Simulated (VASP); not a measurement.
# Se (P6/mmm) in VASP: single point with PBE

Aim: the single point of Se with PBE.

All numbers are computed with VASP 6.6.1; they aren't measurements. Logs are shortened: lines on timing, memory, paths and dates and some standing lists are left out, and cuts for length are marked.

**1. The cell of the first run**

The structure is hexagonal, space group P6/mmm (No. 191). The conventional cell has a = 2.316 Å, b = 2.316 Å, c = 2.155 Å, α = 90.00°, β = 90.00°, γ = 120.00°. Within 2.9 Å of Se (site symmetry 6/mmm) lie 8 Se at 2.16 to 2.32 Å.

This isn't the form of Se at room conditions, which is trigonal, of chains.

**2. Single point, PBE**

File INCAR:

```
PREC = Accurate
ENCUT = 500
EDIFF = 1E-6
ISMEAR = 0
SIGMA = 0.005
LREAL = False
LASPH = True
NELM = 120
ALGO = Normal
ISIF = 2
LWAVE = False
LCHARG = False
GGA = PE
NBANDS = 9
GGA_COMPAT = False
```

File KPOINTS:

```
Automatic mesh
0
Gamma
  16 16 15
```

File POSCAR:

```
Se
1.0
    2.3162356374      0.0000000000      0.0000000000
   -1.1581178187      2.0059189031      0.0000000000
    0.0000000000      0.0000000000      2.1553161278
Se
1
Direct
    0.0000000000      0.0000000000      0.0000000000
```

Potentials or basis: VASP PAW PBE potentials, release 64 (Se).

Command:

```sh
$ cat potpaw_PBE.64/Se/POTCAR > POTCAR
$ mpirun -np 1 vasp_std > vasp.out
```

OUTCAR:

```text
PREC = Accurate
   ENCUT = 500
   EDIFF = 1E-6
   ISMEAR = 0
   LREAL = False
   LASPH = True
   NELM = 120
   ISIF = 2
   GGA = PE

 ion  position               nearest neighbor table
   1  0.000  0.000  0.000-

  LATTYP: Found a hexagonal cell.
 ALAT       =     2.3162356374
 C/A-ratio  =     0.9305254150

  Lattice vectors:

 A1 = (   2.3162356374,   0.0000000000,   0.0000000000)
 A2 = (  -1.1581178187,   2.0059189031,   0.0000000000)
 A3 = (   0.0000000000,   0.0000000000,   2.1553161278)

Analysis of symmetry for initial positions (statically):
=====================================================================
 Subroutine PRICEL returns:
 Original cell was already a primitive cell.

 Routine SETGRP: Setting up the symmetry group for a
 hexagonal supercell.

 Subroutine GETGRP returns: Found 24 space group operations
 (whereof 24 operations were pure point group operations)
 out of a pool of 24 trial point group operations.

The static configuration has the point symmetry D_6h.

Analysis of symmetry for dynamics (positions and initial velocities):
=====================================================================
 Subroutine PRICEL returns:
 Original cell was already a primitive cell.

 Routine SETGRP: Setting up the symmetry group for a
 hexagonal supercell.

 Subroutine GETGRP returns: Found 24 space group operations
 (whereof 24 operations were pure point group operations)
 out of a pool of 24 trial point group operations.

The dynamic configuration has the point symmetry D_6h.

 Subroutine INISYM returns: Found 24 space group operations
 (whereof 24 operations are pure point group operations),
 and found     1 'primitive' translations

----------------------------------------------------------------------------------------

                                     Primitive cell

  volume of cell :      10.0140

  direct lattice vectors                    reciprocal lattice vectors
     2.316235637  0.000000000  0.000000000     0.431735003  0.249262320  0.000000000
    -1.158117819  2.005918903  0.000000000     0.000000000  0.498524640  0.000000000
     0.000000000  0.000000000  2.155316128     0.000000000  0.000000000  0.463969061

  length of vectors
     2.316235637  2.316235637  2.155316128     0.498524640  0.498524640  0.463969061

  position of ions in fractional coordinates (direct lattice)
     0.000000000  0.000000000  0.000000000

  ion indices of the primitive-cell ions
   primitive index   ion index
                 1           1

----------------------------------------------------------------------------------------

 KPOINTS: Automatic mesh

Automatic generation of k-mesh.
 Grid dimensions read from file:
 generate k-points for:   16   16   15

 Generating k-lattice:

  Cartesian coordinates                     Fractional coordinates (reciprocal lattice)
     0.026983438  0.015578895  0.000000000     0.062500000  0.000000000  0.000000000
     0.000000000  0.031157790  0.000000000     0.000000000  0.062500000  0.000000000
     0.000000000  0.000000000  0.030931271     0.000000000  0.000000000  0.066666667

  Length of vectors
     0.031157790  0.031157790  0.030931271

  Shift w.r.t. Gamma in fractional coordinates (k-lattice)
     0.000000000  0.000000000  0.000000000

 Subroutine IBZKPT returns following result:
 ===========================================

 Found    240 irreducible k-points:

 Following reciprocal coordinates:
            Coordinates               Weight
  0.000000  0.000000  0.000000      1.000000
  0.062500  0.000000  0.000000      6.000000
  0.125000  0.000000  0.000000      6.000000
  0.187500 -0.000000  0.000000      6.000000
  0.250000  0.000000  0.000000      6.000000
  0.312500  0.000000  0.000000      6.000000
[... 16 lines left out ...]
  0.187500  0.187500  0.000000      6.000000
  0.250000  0.187500  0.000000     12.000000
 [... further k-points ...]
   k-points           NKPTS =    240   k-points in BZ     NKDIM =    240   number of bands    NBANDS=      9
   number of dos      NEDOS =    301   number of ions     NIONS =      1
   total plane-waves  NPLWV =   5184
   dimension x,y,z NGX =    18 NGY =   18 NGZ =   16
   dimension x,y,z NGXF=    36 NGYF=   36 NGZF=   32
   ions per type =               1
   NGX,Y,Z   is equivalent  to a cutoff of  12.92, 12.92, 12.34 a.u.
   NGXF,Y,Z  is equivalent  to a cutoff of  25.84, 25.84, 24.68 a.u.
 SYSTEM =  unknown system
   PREC   = accura    normal or accurate (medium, high low for compatibility)
   ISTART =      0    job   : 0-new  1-cont  2-samecut
   ICHARG =      2    charge: 1-file 2-atom 10-const
   ISPIN  =      1    spin polarized calculation?
   LNONCOLLINEAR =      F non collinear calculations
   LSORBIT =      F    spin-orbit coupling
   LASPH  =      T    aspherical Exc in radial PAW
   ENCUT  =  500.0 eV  36.75 Ry    6.06 a.u.   4.22  4.22  3.93*2*pi/ulx,y,z
   NELM   =    120;   NELMIN=  2; NELMDL= -5     # of ELM steps
   EDIFF  = 0.1E-05   stopping-criterion for ELM
   LREAL  =      F    real-space projection
   EDIFFG = 0.1E-04   stopping-criterion for IOM
   NSW    =      0    number of steps for IOM
   IBRION =     -1    ionic relax: 0-MD 1-quasi-New 2-CG
   NFREE  =      0    steps in history (QN), initial steepest desc. (CG)
   ISIF   =      2    stress and relaxation
   ISYM   =      2    0-nonsym 1-usesym 2-fastsym
   POTIM  = 0.5000    time-step for ionic-motion
   TEBEG  =    0.0;   TEEND  =   0.0 temperature during run
   PSTRESS=    0.0 pullay stress
   NELECT =       6.0000    total number of electrons
   NUPDOWN=      -1.0000    fix difference up-down
   EMIN   =  10.00;   EMAX   =-10.00  energy-range for DOS
   EFERMI =   0.00;   METHOD = LEGACY
   ISMEAR =     0;   SIGMA  =   0.01  broadening in eV -4-tet -1-fermi 0-gaus
   EFERMI_NEDOS =   21; number of points for ismear=-14 and -15
   IALGO  =     38    algorithm
   IMIX   =      4    mixing-type and parameters
     AMIX     =   0.40;   BMIX     =  1.00
     AMIX_MAG =   1.60;   BMIX_MAG =  1.00
  volume/ion in A,a.u.               =      10.01        67.58
  Fermi-wavevector in a.u.,A,eV,Ry     =   1.380139  2.608085 25.916162  1.904784
  Thomas-Fermi vector in A             =   2.505044
   LORBIT       =      0    0 simple, 1 ext, 2 COOP (PROOUT), +10 PAW based schemes
   GGA     = PE    functional components
   LHFCALC =     F    Hartree Fock is set to
   AEXX    =    0.0000 exact exchange contribution
   IVDW    =     0    specifies the selected vdW correction
   LEPSILON=     F    determine dielectric tensor
   LRPA    =     F    only Hartree local field effects (RPA)
 non-spin polarized calculation
 Gauss-broadening in eV      SIGMA  =   0.01
  energy-cutoff  :      500.00
  volume of cell :       10.01
 maximum number of plane-waves:       266
 NGX is ok and might be reduce to    18

 number of electron       5.9999998 magnetization

 Free energy of the ion-electron system (eV)
  ---------------------------------------------------
  ext. energy  EPLUGINS =         0.00000000
  ---------------------------------------------------
  free energy    TOTEN  =         2.28241837 eV

  energy without entropy =        2.28243450  energy(sigma->0) =        2.28242644

 E-fermi :  17.7391     XC(G=0): -14.0223

 val. band max:       17.7361949103   @ k =   0.2500   0.0625   0.0667
 cond. band min:      17.8382101304   @ k =   0.4375   0.1250   0.4000
 fundamental gap:      0.1020152201
 Fermi energy:        17.7390944352

 k-point     1 :       0.0000    0.0000    0.0000
  band No.  band energies     occupation
      1      -8.6204      2.00000
      2      21.8166      0.00000
      3      24.2631      0.00000
      4      24.2631      0.00000
      5      24.9869      0.00000
      6      30.7730      0.00000
      7      30.7730      0.00000
      8      33.2488      0.00000
      9      36.2442      0.00000

 k-point     2 :       0.0625    0.0000    0.0000
  band No.  band energies     occupation
      1      -8.4746      2.00000
      2      21.9620      0.00000
      3      22.2668      0.00000
      4      23.6390      0.00000
      5      25.8246      0.00000
      6      29.5031      0.00000
      7      31.6382      0.00000
      8      35.5315      0.00000
      9      36.9623      0.00000

 k-point     3 :       0.1250    0.0000    0.0000
  band No.  band energies     occupation
      1      -8.0375      2.00000
      2      19.1528      0.00000
      3      22.3355      0.00000
      4      22.3950      0.00000
      5      25.8147      0.00000
      6      28.8043      0.00000
      7      33.6658      0.00000
      8      37.8859      0.00000
      9      40.1152      0.00000

 k-point     4 :       0.1875   -0.0000    0.0000
  band No.  band energies     occupation
      1      -7.3093      2.00000
      2      15.7603      2.00000
      3      20.9535      0.00000
      4      23.1056      0.00000
      5      25.0491      0.00000
      6      29.1466      0.00000
      7      36.2567      0.00000
      8      39.9160      0.00000
      9      44.5447      0.00000
[... 205 lines left out ...]
 k-point    22 :       0.4375    0.1250    0.0000
  band No.  band energies     occupation
      1       0.0199      2.00000
      2       2.5425      2.00000
      3      13.1185      2.00000
      4      27.2605      0.00000
      5      28.7213      0.00000
      6      35.4519      0.00000
      7      36.0910      0.00000
      8      36.6237      0.00000
      9      44.2324      0.00000

 k-point    23 :       0.1875    0.1875    0.0000
  band No.  band energies     occupation
      1      -4.7001      2.00000
      2      10.7244      2.00000
      3      13.1227      2.00000
      4      25.5325      0.00000
      5      29.6062      0.00000
      6      31.8568      0.00000
      7      35.8398      0.00000
      8      41.3671      0.00000
      9      44.4202      0.00000

 k-point    24 :       0.2500    0.1875    0.0000
  band No.  band energies     occupation
      1      -3.2703      2.00000
      2       8.3323      2.00000
      3      11.5879      2.00000
      4      26.7557      0.00000
      5      30.3671      0.00000
      6      33.0393      0.00000
      7      37.3819      0.00000
      8      39.3831      0.00000
      9      43.0059      0.00000

 [... further k-points ...]
[... 5 lines left out ...]
  --------------------------------------------------------------------------------------
  -------------------------------------------------------------------------------------
  Total       17.5716530     17.5716530     17.6530184      0.0000000     -0.0000000      0.0000000
  in kB     2811.3577385   2811.3577384   2824.3757124      0.0000000     -0.0000000      0.0000000
  external PRESSURE =    2815.6970631 kB  Pullay stress =       0.0000000 kB

 VOLUME and BASIS-vectors are now :
 -----------------------------------------------------------------------------
  energy-cutoff  :      500.00
  volume of cell :       10.01
      direct lattice vectors                 reciprocal lattice vectors
     2.316235637  0.000000000  0.000000000     0.431735003  0.249262320  0.000000000
    -1.158117819  2.005918903  0.000000000     0.000000000  0.498524640  0.000000000
     0.000000000  0.000000000  2.155316128     0.000000000  0.000000000  0.463969061

 POSITION                                       TOTAL-FORCE (eV/Angst)
 -----------------------------------------------------------------------------------
      0.00000      0.00000      0.00000         0.000000      0.000000      0.000000
 -----------------------------------------------------------------------------------
    total drift:                                0.000000     -0.000000     -0.000000

  FREE ENERGIE OF THE ION-ELECTRON SYSTEM (eV)
  ---------------------------------------------------
  free  energy   TOTEN  =         2.2824183674 eV

  energy  without entropy=        2.2824345040  energy(sigma->0) =        2.28242644
```

Run time: 16 s. Hardware: 1 thread of Intel Xeon (Emerald Rapids), shared host; peak memory 0.13 GiB.

What came out:

```yaml
Free_energy: 2.2824 eV
Pressure: 281.6 GPa
Band_gap_on_the_k_mesh: zero (bands 3 and 4 overlap by 18.31 eV)
```

Caveat: the cell stands under pressure.

The gap in the log of VASP goes by the Fermi energy; the results here count the filled bands.